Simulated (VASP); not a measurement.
## LiCl: single point with PBE0

The system is LiCl.

```
CELL_PARAMETERS angstrom
0.00000 2.73304 2.73304
2.73304 0.00000 2.73304
2.73304 2.73304 0.00000
ATOMIC_POSITIONS crystal
Li 0.00000 0.00000 0.00000
Cl 0.25000 0.25000 0.25000
```

```json
{"Program": "VASP 6.6.1", "Task": "single point", "Functional": "PBE0", "Potentials or basis": "VASP PAW PBE potentials, release 64 (Li_sv, Cl)", "Cutoff": "520 eV", "k mesh": "6 × 6 × 6", "Occupations": "gaussian, width 0.01 eV", "Spin": "no spin polarisation"}
```

- Band gap on the k mesh: 8.12 eV

Levels at points of the mesh, in eV from the valence-band top:
| k point | band 2 | band 3 | band 4 | band 5 | band 6 | band 7 | band 8 | band 9 |
| --- | --- | --- | --- | --- | --- | --- | --- | --- |
| (0.00, 0.00, 0.00) | -13.97 | 0.00 | 0.00 | 0.00 | 8.12 | 12.50 | 12.50 | 12.50 |
| (0.50, 0.00, 0.00) | -13.64 | -2.21 | -0.32 | -0.32 | 10.56 | 12.64 | 12.64 | 12.98 |
| (0.50, 0.50, 0.00) | -13.54 | -1.80 | -0.91 | -0.91 | 8.68 | 11.85 | 15.98 | 16.45 |

Run time: 13 min on 1 thread of Oxide Virtual Turin-like Processor (shared host), peak memory 0.15 GiB.

Caveat: the structure was generated, so it needn't be the stable form of LiCl.
